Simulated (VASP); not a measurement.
# InGaPdSe2 (P3m1) in VASP: a series of runs, part 2 of 2

VASP 6.6.1. The steps go on from the part before.

## 4. Single point, PBE, collinear spin

The input, INCAR:

```
SYSTEM = InGaPdSe2
PREC = Accurate
ENCUT = 500
EDIFF = 1E-6
ISMEAR = 0
SIGMA = 0.1
LREAL = .False.
LASPH = .True.
NELM = 200
ALGO = Normal
ISIF = 2
LWAVE = .False.
LCHARG = .False.
ISPIN = 2
MAGMOM = 0 0 1 0 0
LORBIT = 11
LMAXMIX = 4
GGA = PE
NBANDS = 36
GGA_COMPAT = .False.
```

The input, KPOINTS:

```
regular mesh
0
Gamma
  6 6 4
  0 0 0
```

The input, POSCAR:

```
InGaPdSe2
1.0
    4.2324668882      0.0000000000      0.0000000000
   -2.1162334441      3.6654238459      0.0000000000
    0.0000000000      0.0000000000      7.3283057691
In Ga Pd Se
1 1 1 2
Direct
    0.3333333333      0.6666666667      0.0036018282
    0.0000000000      0.0000000000      0.4251352730
    0.6666666667      0.3333333333      0.5615874345
    0.6666666667      0.3333333333      0.2237836817
    0.0000000000      0.0000000000      0.7858917926
```

Potentials or basis: VASP PAW PBE potentials, release 64 (In_d, Ga_d, Pd, Se).

Started as:

```bash
> cat potpaw_PBE.64/In_d/POTCAR potpaw_PBE.64/Ga_d/POTCAR potpaw_PBE.64/Pd/POTCAR potpaw_PBE.64/Se/POTCAR > POTCAR
> mpirun -np 1 vasp_std > vasp.out
```

OUTCAR:

```text
SYSTEM = InGaPdSe2
   PREC = Accurate
   ENCUT = 500
   EDIFF = 1E-6
   ISMEAR = 0
   LREAL = .False.
   LASPH = .True.
   NELM = 200
   ISIF = 2
   ISPIN = 2
   LORBIT = 11
   GGA = PE

 ion  position               nearest neighbor table
   1  0.333  0.667  0.004-   5 2.92   5 2.92   5 2.92   4 2.93   4 2.93   4 2.93
   2  0.000  0.000  0.425-   3 2.64   3 2.64   3 2.64   5 2.64   4 2.85   4 2.85   4 2.85
   3  0.667  0.333  0.562-   4 2.48   2 2.64   2 2.64   2 2.64   5 2.95   5 2.95   5 2.95
   4  0.667  0.333  0.224-   3 2.48   2 2.85   2 2.85   2 2.85   1 2.93   1 2.93   1 2.93
   5  0.000  0.000  0.786-   2 2.64   1 2.92   1 2.92   1 2.92   3 2.95   3 2.95   3 2.95

  LATTYP: Found a hexagonal cell.
 ALAT       =     4.2324668882
 C/A-ratio  =     1.7314502305

  Lattice vectors:

 A1 = (   4.2324668882,   0.0000000000,   0.0000000000)
 A2 = (  -2.1162334441,   3.6654238459,   0.0000000000)
 A3 = (   0.0000000000,   0.0000000000,   7.3283057691)

Analysis of symmetry for initial positions (statically):
[... 2083 lines left out ...]
  --------------------------------------------------------------------------------------
  -------------------------------------------------------------------------------------
  Total       -0.1526252     -0.1526252      2.0395952      0.0000000      0.0000000      0.0000000
  in kB       -2.1508764     -2.1508764     28.7430744      0.0000000      0.0000000      0.0000000
  external PRESSURE =       8.1471072 kB  Pullay stress =       0.0000000 kB

 VOLUME and BASIS-vectors are now :
 -----------------------------------------------------------------------------
  energy-cutoff  :      500.00
  volume of cell :      113.69
      direct lattice vectors                 reciprocal lattice vectors
     4.232466888  0.000000000  0.000000000     0.236268830  0.136409873  0.000000000
    -2.116233444  3.665423846  0.000000000     0.000000000  0.272819745  0.000000000
     0.000000000  0.000000000  7.328305769     0.000000000  0.000000000  0.136457188

 POSITION                                       TOTAL-FORCE (eV/Angst)
 -----------------------------------------------------------------------------------
     -0.00000      2.44362      0.02640        -0.000000      0.000000     -0.168414
      0.00000      0.00000      3.11552        -0.000000      0.000000      0.250605
      2.11623      1.22181      4.11548         0.000000     -0.000000      0.181793
      2.11623      1.22181      1.63996         0.000000      0.000000     -0.318203
      0.00000      0.00000      5.75926        -0.000000     -0.000000      0.054219
 -----------------------------------------------------------------------------------
    total drift:                               -0.000000      0.000000      0.000723

  FREE ENERGIE OF THE ION-ELECTRON SYSTEM (eV)
  ---------------------------------------------------
  free  energy   TOTEN  =       -18.9397504808 eV

  energy  without entropy=      -18.9324657146  energy(sigma->0) =      -18.93610810

 total charge

# of ion       s       p       d       tot
------------------------------------------
    1        0.945   0.437   9.882  11.264
    2        1.001   0.531   9.982  11.514
    3        0.374   0.324   8.692   9.390
    4        1.491   2.243   0.053   3.786
    5        1.482   2.261   0.034   3.777
--------------------------------------------------
tot          5.292   5.796  28.643  39.732

 magnetization (x)

# of ion       s       p       d       tot
------------------------------------------
    1       -0.000   0.000  -0.000   0.000
    2       -0.000  -0.000  -0.000  -0.000
    3       -0.000  -0.000   0.000   0.000
    4       -0.000  -0.000  -0.000  -0.000
    5        0.000   0.000  -0.000   0.000
--------------------------------------------------
tot         -0.000   0.000   0.000   0.000
```

Run time: 3.9 min. Hardware: 1 thread of Oxide Virtual Turin-like, shared host; peak memory 0.33 GiB.

What came out:

- Free energy: -18.9398 eV
- Pressure: 0.8 GPa
- Largest force: 0.318 eV/Å
- Band gap on the k mesh: zero (filled and empty bands overlap)
- Net moment: 0.00 μB per cell
- Valence electrons inside the program's atomic spheres: In 11.26; Ga 11.51; Pd 9.39; Se 3.79, 3.78

Forces in eV/Å, atoms in the order of the input:
```
In   0.000  0.000 -0.168
Ga   0.000  0.000  0.251
Pd   0.000  0.000  0.182
Se   0.000  0.000 -0.318
Se   0.000  0.000  0.054
```

Caveat: spin-orbit coupling is left out, which moves the levels of the heavy elements.

## 5. The runs side by side

```csv
task,spin,cell,k mesh,smearing,gap on the mesh (eV),pressure (GPa),largest force (eV/Å)
single point,off,"a = 4.229, b = 4.229, c = 7.346 Å, angles 90.0, 90.0, 120.0°, 5 atoms, atomic positions A",3 × 3 × 2,gaussian 0.15 eV,0.79,0.0,0.05
relaxation of cell and atoms,off,"relaxed from a = 4.397, b = 4.397, c = 7.062 Å, angles 90.0, 90.0, 120.0°, 5 atoms, atomic positions B",3 × 3 × 2,gaussian 0.15 eV,none,0.2,0.04
single point,collinear,"a = 4.232, b = 4.232, c = 7.328 Å, angles 90.0, 90.0, 120.0°, 5 atoms, atomic positions C",6 × 6 × 4,gaussian 0.1 eV,none,0.8,0.32
```

Alike in all rows: level PBE; potentials or basis VASP PAW PBE potentials, release 64 (In_d, Ga_d, Pd, Se); cutoff (eV) 500.

Caveats: some runs use coarse meshes; spin-orbit coupling is left out, which moves the levels of the heavy elements; a cell axis changed by over 15 % at a fixed basis, so the end point is rough (at least some runs); the relaxation stopped at a loose force limit of 0.08 eV/Å, so its end isn't a converged minimum (at least some runs).

Total energies depend on the potentials used, so only differences within one code and one set of settings carry meaning.
